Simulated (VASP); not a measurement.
# Li3TeH (Pm-3m) in VASP: a series of runs

Runs on Li3TeH. Level: PBE. Tasks: single point.

Program: VASP 6.6.1. These are calculated values, not measurements. Logs are shortened: lines on timing, memory, paths and dates and some standing lists are left out, and cuts for length are marked.

**1. The cell of the first run**

It takes space group Pm-3m (No. 221, cubic). The conventional cell has a = 4.150 Å, b = 4.150 Å, c = 4.150 Å, α = 90.00°, β = 90.00°, γ = 90.00°. Li (site symmetry 4/mmm) has 2 H at 2.07 Å within 2.7 Å. Te (site symmetry m-3m) has 12 Li at 2.93 Å and 8 H at 3.59 Å within 3.9 Å. H (site symmetry m-3m) has 6 Li at 2.07 Å within 2.7 Å.

**2. Single point, PBE (14.29 Å³/atom)**

File INCAR:

```
PREC = Accurate
ENCUT = 750
EDIFF = 1E-6
ISMEAR = 0
SIGMA = 0.01
LREAL = False
LASPH = True
NELM = 120
ALGO = Normal
ISIF = 2
LWAVE = False
LCHARG = False
GGA = PE
NBANDS = 16
GGA_COMPAT = False
```

File KPOINTS:

```
Automatic mesh
0
Gamma
  6 6 6
```

File POSCAR:

```
Li3TeH
1.0
    4.1499323664      0.0000000000      0.0000000000
    0.0000000000      4.1499323664      0.0000000000
    0.0000000000      0.0000000000      4.1499323664
Li Te H
3 1 1
Direct
    0.5000000000      0.0000000000      0.5000000000
    0.0000000000      0.5000000000      0.5000000000
    0.5000000000      0.5000000000      0.0000000000
    0.0000000000      0.0000000000      0.0000000000
    0.5000000000      0.5000000000      0.5000000000
```

Potentials or basis: VASP PAW PBE potentials, release 64 (Li_sv, Te, H).

Launch:

```
$ cat potpaw_PBE.64/Li_sv/POTCAR potpaw_PBE.64/Te/POTCAR potpaw_PBE.64/H/POTCAR > POTCAR
$ mpirun -np 1 vasp_std > vasp.out
```

OUTCAR:

```text
PREC = Accurate
   ENCUT = 750
   EDIFF = 1E-6
   ISMEAR = 0
   LREAL = False
   LASPH = True
   NELM = 120
   ISIF = 2
   GGA = PE

 ion  position               nearest neighbor table
   1  0.500  0.000  0.500-   4 2.93   4 2.93   4 2.93   4 2.93
   2  0.000  0.500  0.500-   4 2.93   4 2.93   4 2.93   4 2.93
   3  0.500  0.500  0.000-   4 2.93   4 2.93   4 2.93   4 2.93
   4  0.000  0.000  0.000-   1 2.93   2 2.93   3 2.93   1 2.93   2 2.93   2 2.93   3 2.93   2 2.93
                             1 2.93   3 2.93   1 2.93   3 2.93
   5  0.500  0.500  0.500-

  LATTYP: Found a simple cubic cell.
 ALAT       =     4.1499323664

  Lattice vectors:

 A1 = (   4.1499323664,   0.0000000000,   0.0000000000)
 A2 = (   0.0000000000,   4.1499323664,   0.0000000000)
 A3 = (   0.0000000000,   0.0000000000,   4.1499323664)

Analysis of symmetry for initial positions (statically):
=====================================================================
 Subroutine PRICEL returns:
 Original cell was already a primitive cell.

 Routine SETGRP: Setting up the symmetry group for a
 simple cubic supercell.

 Subroutine GETGRP returns: Found 48 space group operations
 (whereof 48 operations were pure point group operations)
 out of a pool of 48 trial point group operations.

The static configuration has the point symmetry O_h .

Analysis of symmetry for dynamics (positions and initial velocities):
=====================================================================
 Subroutine PRICEL returns:
 Original cell was already a primitive cell.

 Routine SETGRP: Setting up the symmetry group for a
 simple cubic supercell.

 Subroutine GETGRP returns: Found 48 space group operations
 (whereof 48 operations were pure point group operations)
 out of a pool of 48 trial point group operations.

The dynamic configuration has the point symmetry O_h .

 Subroutine INISYM returns: Found 48 space group operations
 (whereof 48 operations are pure point group operations),
 and found     1 'primitive' translations

----------------------------------------------------------------------------------------

                                     Primitive cell

  volume of cell :      71.4699

  direct lattice vectors                    reciprocal lattice vectors
     4.149932366  0.000000000  0.000000000     0.240967783  0.000000000  0.000000000
     0.000000000  4.149932366  0.000000000     0.000000000  0.240967783  0.000000000
     0.000000000  0.000000000  4.149932366     0.000000000  0.000000000  0.240967783

  length of vectors
     4.149932366  4.149932366  4.149932366     0.240967783  0.240967783  0.240967783

  position of ions in fractional coordinates (direct lattice)
     0.500000000  0.000000000  0.500000000
     0.000000000  0.500000000  0.500000000
     0.500000000  0.500000000  0.000000000
     0.000000000  0.000000000  0.000000000
     0.500000000  0.500000000  0.500000000

  ion indices of the primitive-cell ions
   primitive index   ion index
                 1           1
                 2           2
                 3           3
                 4           4
                 5           5

----------------------------------------------------------------------------------------

 KPOINTS: Automatic mesh

Automatic generation of k-mesh.
 Grid dimensions read from file:
 generate k-points for:    6    6    6

 Generating k-lattice:

  Cartesian coordinates                     Fractional coordinates (reciprocal lattice)
     0.040161297  0.000000000  0.000000000     0.166666667  0.000000000  0.000000000
     0.000000000  0.040161297  0.000000000     0.000000000  0.166666667  0.000000000
     0.000000000  0.000000000  0.040161297     0.000000000  0.000000000  0.166666667

  Length of vectors
     0.040161297  0.040161297  0.040161297

  Shift w.r.t. Gamma in fractional coordinates (k-lattice)
     0.000000000  0.000000000  0.000000000

 Subroutine IBZKPT returns following result:
 ===========================================

 Found     20 irreducible k-points:

 Following reciprocal coordinates:
            Coordinates               Weight
  0.000000  0.000000  0.000000      1.000000
  0.166667  0.000000  0.000000      6.000000
  0.333333  0.000000  0.000000      6.000000
  0.500000  0.000000  0.000000      3.000000
  0.166667  0.166667  0.000000     12.000000
  0.333333  0.166667  0.000000     24.000000
[... 12 lines left out ...]
  0.500000  0.500000  0.333333      6.000000
  0.500000  0.500000  0.500000      1.000000
   k-points           NKPTS =     20   k-points in BZ     NKDIM =     20   number of bands    NBANDS=     16
   number of dos      NEDOS =    301   number of ions     NIONS =      5
   total plane-waves  NPLWV =  64000
   dimension x,y,z NGX =    40 NGY =   40 NGZ =   40
   dimension x,y,z NGXF=    80 NGYF=   80 NGZF=   80
   ions per type =               3   1   1
   NGX,Y,Z   is equivalent  to a cutoff of  16.02, 16.02, 16.02 a.u.
   NGXF,Y,Z  is equivalent  to a cutoff of  32.05, 32.05, 32.05 a.u.
 SYSTEM =  unknown system
   PREC   = accura    normal or accurate (medium, high low for compatibility)
   ISTART =      0    job   : 0-new  1-cont  2-samecut
   ICHARG =      2    charge: 1-file 2-atom 10-const
   ISPIN  =      1    spin polarized calculation?
   LNONCOLLINEAR =      F non collinear calculations
   LSORBIT =      F    spin-orbit coupling
   LASPH  =      T    aspherical Exc in radial PAW
   ENCUT  =  750.0 eV  55.12 Ry    7.42 a.u.   9.27  9.27  9.27*2*pi/ulx,y,z
   NELM   =    120;   NELMIN=  2; NELMDL= -5     # of ELM steps
   EDIFF  = 0.1E-05   stopping-criterion for ELM
   LREAL  =      F    real-space projection
   EDIFFG = 0.1E-04   stopping-criterion for IOM
   NSW    =      0    number of steps for IOM
   IBRION =     -1    ionic relax: 0-MD 1-quasi-New 2-CG
   NFREE  =      0    steps in history (QN), initial steepest desc. (CG)
   ISIF   =      2    stress and relaxation
   ISYM   =      2    0-nonsym 1-usesym 2-fastsym
   POTIM  = 0.5000    time-step for ionic-motion
   TEBEG  =    0.0;   TEEND  =   0.0 temperature during run
   PSTRESS=    0.0 pullay stress
   NELECT =      16.0000    total number of electrons
   NUPDOWN=      -1.0000    fix difference up-down
   EMIN   =  10.00;   EMAX   =-10.00  energy-range for DOS
   EFERMI =   0.00;   METHOD = LEGACY
   ISMEAR =     0;   SIGMA  =   0.01  broadening in eV -4-tet -1-fermi 0-gaus
   EFERMI_NEDOS =   21; number of points for ismear=-14 and -15
   IALGO  =     38    algorithm
   IMIX   =      4    mixing-type and parameters
     AMIX     =   0.40;   BMIX     =  1.00
     AMIX_MAG =   1.60;   BMIX_MAG =  1.00
  volume/ion in A,a.u.               =      14.29        96.46
  Fermi-wavevector in a.u.,A,eV,Ry     =   0.994048  1.878477 13.444331  0.988130
  Thomas-Fermi vector in A             =   2.125972
   LORBIT       =      0    0 simple, 1 ext, 2 COOP (PROOUT), +10 PAW based schemes
   GGA     = PE    functional components
   LHFCALC =     F    Hartree Fock is set to
   AEXX    =    0.0000 exact exchange contribution
   IVDW    =     0    specifies the selected vdW correction
   LEPSILON=     F    determine dielectric tensor
   LRPA    =     F    only Hartree local field effects (RPA)
 non-spin polarized calculation
 Gauss-broadening in eV      SIGMA  =   0.01
  energy-cutoff  :      750.00
  volume of cell :       71.47
 maximum number of plane-waves:      3362
 NGX is ok and might be reduce to    40

 number of electron      15.9999994 magnetization

 Free energy of the ion-electron system (eV)
  ---------------------------------------------------
  ext. energy  EPLUGINS =         0.00000000
  ---------------------------------------------------
  free energy    TOTEN  =       -16.11470636 eV

  energy without entropy =      -16.11470636  energy(sigma->0) =      -16.11470636

 E-fermi :   3.8045     XC(G=0):  -8.8769

 val. band max:        3.6844277321   @ k =   0.5000   0.5000   0.0000
 cond. band min:       6.5945826230   @ k =   0.5000   0.5000   0.5000
 fundamental gap:      2.9101548908
 Fermi energy:         3.8045450389

 k-point     1 :       0.0000    0.0000    0.0000
  band No.  band energies     occupation
      1     -42.1198      2.00000
      2     -42.0898      2.00000
      3     -42.0898      2.00000
      4      -7.1284      2.00000
      5       0.7703      2.00000
      6       2.2190      2.00000
[... 8 lines left out ...]
     15      12.5583      0.00000
     16      12.5583      0.00000

 k-point     2 :       0.1667    0.0000    0.0000
  band No.  band energies     occupation
      1     -42.1180      2.00000
      2     -42.0915      2.00000
      3     -42.0898      2.00000
      4      -7.0411      2.00000
      5       0.1246      2.00000
      6       2.3820      2.00000
[... 8 lines left out ...]
     15      11.9283      0.00000
     16      12.2584      0.00000

 k-point     3 :       0.3333    0.0000    0.0000
  band No.  band energies     occupation
      1     -42.1133      2.00000
      2     -42.0960      2.00000
      3     -42.0897      2.00000
      4      -6.8476      2.00000
      5      -0.8339      2.00000
      6       2.6567      2.00000
[... 8 lines left out ...]
     15      12.3028      0.00000
     16      12.9795      0.00000

 k-point     4 :       0.5000    0.0000    0.0000
  band No.  band energies     occupation
      1     -42.1096      2.00000
      2     -42.0996      2.00000
      3     -42.0897      2.00000
      4      -6.7390      2.00000
      5      -1.2444      2.00000
      6       2.7506      2.00000
[... 8 lines left out ...]
     15      13.1054      0.00000
     16      14.3757      0.00000
[... 248 lines left out ...]
 k-point    18 :       0.5000    0.3333    0.3333
  band No.  band energies     occupation
      1     -42.1019      2.00000
      2     -42.0994      2.00000
      3     -42.0969      2.00000
      4      -6.1347      2.00000
      5      -0.2470      2.00000
      6       0.7592      2.00000
[... 8 lines left out ...]
     15      14.5928      0.00000
     16      15.2317      0.00000

 k-point    19 :       0.5000    0.5000    0.3333
  band No.  band energies     occupation
      1     -42.0993      2.00000
      2     -42.0993      2.00000
      3     -42.0993      2.00000
      4      -6.0110      2.00000
      5       0.0220      2.00000
      6       0.4864      2.00000
[... 8 lines left out ...]
     15      13.7267      0.00000
     16      16.0731      0.00000

 k-point    20 :       0.5000    0.5000    0.5000
  band No.  band energies     occupation
      1     -42.0993      2.00000
      2     -42.0993      2.00000
      3     -42.0993      2.00000
      4      -5.8807      2.00000
      5       0.0455      2.00000
      6       0.5578      2.00000
[... 8 lines left out ...]
     15      14.6044      0.00000
     16      17.0674      0.00000

------------------------ aborting loop because EDIFF is reached ----------------------------------------

  FORCE on cell =-STRESS in cart. coord.  units (eV):
  Direction    XX          YY          ZZ          XY          YZ          ZX
  --------------------------------------------------------------------------------------
  -------------------------------------------------------------------------------------
  Total        0.4535634      0.4535634      0.4535634     -0.0000000      0.0000000     -0.0000000
  in kB       10.1677657     10.1677657     10.1677657     -0.0000000      0.0000000     -0.0000000
  external PRESSURE =      10.1677657 kB  Pullay stress =       0.0000000 kB

 VOLUME and BASIS-vectors are now :
 -----------------------------------------------------------------------------
  energy-cutoff  :      750.00
  volume of cell :       71.47
      direct lattice vectors                 reciprocal lattice vectors
     4.149932366  0.000000000  0.000000000     0.240967783  0.000000000  0.000000000
     0.000000000  4.149932366  0.000000000     0.000000000  0.240967783  0.000000000
     0.000000000  0.000000000  4.149932366     0.000000000  0.000000000  0.240967783

 POSITION                                       TOTAL-FORCE (eV/Angst)
 -----------------------------------------------------------------------------------
      2.07497      0.00000      2.07497         0.000000      0.000000      0.000000
      0.00000      2.07497      2.07497         0.000000      0.000000      0.000000
      2.07497      2.07497      0.00000         0.000000      0.000000      0.000000
      0.00000      0.00000      0.00000         0.000000      0.000000      0.000000
      2.07497      2.07497      2.07497         0.000000      0.000000      0.000000
 -----------------------------------------------------------------------------------
    total drift:                                0.000000      0.000000     -0.000000

  FREE ENERGIE OF THE ION-ELECTRON SYSTEM (eV)
  ---------------------------------------------------
  free  energy   TOTEN  =       -16.1147063620 eV

  energy  without entropy=      -16.1147063620  energy(sigma->0) =      -16.11470636
```

Run time: 41 s. Hardware: 1 thread of Intel Xeon 8481C, shared host; peak memory 0.26 GiB.

What came out:

```
Free energy            : -16.1147 eV
Pressure               : 1.0 GPa
Band gap on the k mesh : 2.91 eV (least direct gap 3.74 eV)
```

Levels at points of the mesh, in eV from the valence-band top:
```
           k point  band 5  band 6  band 7  band 8  band 9  band 10  band 11  band 12
(0.00, 0.00, 0.00)   -2.91   -1.47   -1.47   -1.47    4.30     4.30     6.30     6.30
(0.50, 0.00, 0.00)   -4.93   -0.93   -0.65   -0.65    3.20     3.43     3.43     3.92
(0.50, 0.50, 0.00)   -3.73   -3.39   -3.39    0.00    3.74     5.33     5.33     5.70
(0.50, 0.50, 0.50)   -3.64   -3.13   -3.13   -3.13    2.91     2.91     2.91    10.40
```

Caveat: spin-orbit coupling is left out, which moves the levels of the heavy elements. A k mesh can miss the band edges.

(Part 1 of 2 ends here.)
